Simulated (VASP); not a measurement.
## Be16C (a cell with a defect): relaxation of the atoms with PBE

System: Be16C (a cell with a defect).

```
Be C
1.0
    -2.29000   -3.96640    0.00000
     3.43500   -1.98320    0.00000
     0.00000    0.00000    7.17686
Be C
16 1
Direct
  0.75000 0.50000 0.00000
  0.50000 0.33333 0.25000
  0.75000 0.50000 0.50000
  0.50000 0.33333 0.75000
  0.50000 0.00000 0.00000
  0.25000 0.83333 0.25000
  0.50000 0.00000 0.50000
  0.25000 0.83333 0.75000
  0.25000 0.50000 0.00000
  0.00000 0.33333 0.25000
  0.25000 0.50000 0.50000
  0.00000 0.33333 0.75000
  0.00000 0.00000 0.00000
  0.75000 0.83333 0.25000
  0.00000 0.00000 0.50000
  0.75000 0.83333 0.75000
  0.75594 0.16190 0.87221
```

| Property | Result |
| --- | --- |
| Program | VASP 6.6.1 |
| Task | relaxation of the atoms |
| Functional | PBE |
| Potentials or basis | VASP PAW PBE potentials, release 64 (Be, C) |
| Cutoff | 520 eV |
| k mesh | 4 × 4 × 3 |
| Occupations | gaussian, width 0.1 eV |
| Spin | no spin polarisation |
| Dipole correction | no |
| Further INCAR settings | LREAL = Auto; ALGO = Normal; EDIFF = 1e-06; IBRION = 2; EDIFFG = -0.03; NSW = 80 |

```
Energy gained by relaxing    : 45.2 meV/atom
Ionic steps                  : 16
Pressure after relaxing      : 9.5 GPa
Largest force after relaxing : 0.023 eV/Å
Band gap on the k mesh       : zero (bands 18 and 19 overlap by 1.39 eV)
```

Forces in eV/Å, atoms in the order of the input:
```
Be   0.015 -0.008 -0.016
Be   0.003 -0.003 -0.012
Be  -0.003  0.001  0.003
Be  -0.010 -0.006  0.006
Be   0.002  0.004  0.004
Be   0.002 -0.002 -0.004
Be  -0.004  0.000  0.012
Be  -0.017  0.009 -0.006
Be   0.017 -0.009  0.005
Be   0.003 -0.001 -0.011
Be  -0.003  0.001  0.001
Be   0.002  0.006  0.001
Be  -0.008 -0.004  0.008
Be   0.003 -0.002 -0.003
Be  -0.003  0.002  0.011
Be  -0.009  0.006  0.017
C    0.011  0.006 -0.018
```

Stress tensor (GPa, compression positive):
```
 5.37  1.40  3.18
 1.40  6.99 -1.84
 3.18 -1.84 16.07
```

Step by step:
```csv
step,energy change (eV),largest force (eV/Å),pressure (GPa)
1,0.0000,2.3517,12.29
2,-0.5487,1.7681,9.12
3,-0.5515,1.6014,9.25
4,-0.6561,0.9941,8.73
5,-0.6673,0.5023,8.76
6,-0.7250,0.3244,9.08
7,-0.7429,0.2779,9.46
8,-0.7572,0.3110,9.52
9,-0.7574,0.3862,9.52
10,-0.7655,0.0801,9.50
11,-0.7655,0.0678,9.50
12,-0.7671,0.0468,9.49
13,-0.7675,0.1078,9.48
14,-0.7681,0.0618,9.47
15,-0.7682,0.0325,9.47
16,-0.7685,0.0231,9.47
```

Final structure:
```yaml
crystal:
  lattice:
    - [-2.29000, -3.96640, 0.00000]
    - [3.43500, -1.98320, 0.00000]
    - [0.00000, 0.00000, 7.17686]
  atoms:
    - { symbol: Be, position: [0.75039, 0.49730, 0.01634] }
    - { symbol: Be, position: [0.49549, 0.34041, 0.25653] }
    - { symbol: Be, position: [0.75029, 0.50204, 0.49324] }
    - { symbol: Be, position: [0.48115, 0.32421, 0.74217] }
    - { symbol: Be, position: [0.48071, 0.00870, 0.00776] }
    - { symbol: Be, position: [0.25029, 0.83802, 0.25567] }
    - { symbol: Be, position: [0.49542, 0.99288, 0.49307] }
    - { symbol: Be, position: [0.25035, 0.79995, 0.74187] }
    - { symbol: Be, position: [0.25041, 0.53303, 0.00810] }
    - { symbol: Be, position: [0.00513, 0.34044, 0.25654] }
    - { symbol: Be, position: [0.25030, 0.49519, 0.49421] }
    - { symbol: Be, position: [0.01963, 0.32414, 0.74217] }
    - { symbol: Be, position: [0.02015, 0.00882, 0.00774] }
    - { symbol: Be, position: [0.75029, 0.83089, 0.25624] }
    - { symbol: Be, position: [0.00514, 0.99285, 0.49305] }
    - { symbol: Be, position: [0.75033, 0.83462, 0.73252] }
    - { symbol: C, position: [0.75048, 0.16507, 0.87498] }
```

Levels at points of the mesh, in eV from the Fermi level:
```csv
k point,band 15,band 16,band 17,band 18,band 19,band 20,band 21,band 22
"(0.00, 0.00, 0.00)",-2.24,-1.23,-1.04,-0.06,0.57,0.63,1.61,1.65
"(0.50, 0.00, 0.00)",-2.21,-2.17,-1.91,-0.90,0.07,0.47,0.64,0.84
"(0.00, 0.50, 0.00)",-3.19,-2.54,-1.97,-1.07,0.34,0.41,0.93,1.15
"(0.50, 0.50, 0.00)",-1.78,-1.36,-0.86,-0.13,0.71,0.94,1.96,2.20
```

It took 25 min on 1 thread of Intel(R) Xeon(R) Processor (Emerald Rapids), with other jobs on the host, peak memory 0.27 GiB.

Caveat: the k points lie up to 0.40 Å⁻¹ apart, too coarse for converged energies and pressures of a metal.
